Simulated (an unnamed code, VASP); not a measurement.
**PbO2 in VASP and in the unnamed code**

```
Pb O
1.0
     0.00000    2.50831    2.50831
     2.50831    0.00000    2.50831
     2.50831    2.50831    0.00000
Pb O
1 2
Direct
  0.00000 0.00000 0.00000
  0.75000 0.75000 0.75000
  0.25000 0.25000 0.25000
```

Alike in both runs: task single point; functional LDA; k mesh 9 × 9 × 9; non-collinear spin, spin-orbit coupling.

```csv
,VASP,unnamed code
version,VASP 6.6.1,unnamed code
potentials or method,"VASP PAW LDA potentials, release 64 (Pb_d, O)",unnamed-code PAW
plane-wave cutoff (eV),520,420
occupations,tetrahedron,tetrahedron-uncorrected
valence electrons in the cell,26,26
```

```csv
,VASP,unnamed code,unnamed code less VASP
net moment per atom (μB),0.00,0.00,0.000
```

LDA's correlation is that of Perdew and Zunger in VASP and of Perdew and Wang (1992) in the unnamed code.

Noted on the unnamed code's run: Pulay correction over one GPa.

Time and hardware:

- unnamed code: 92 s of wall time on 2 threads of an Arm Neoverse V1, started by `dft run input.yaml --threads 2 --pin off --max-ram 5120MiB --backend cpu --events-out ev --progress --plain --runs-dir out`.

Each run was timed once on a host shared with other jobs, which can slow it. A time includes anything else that the run computed. The unnamed code was a development build.
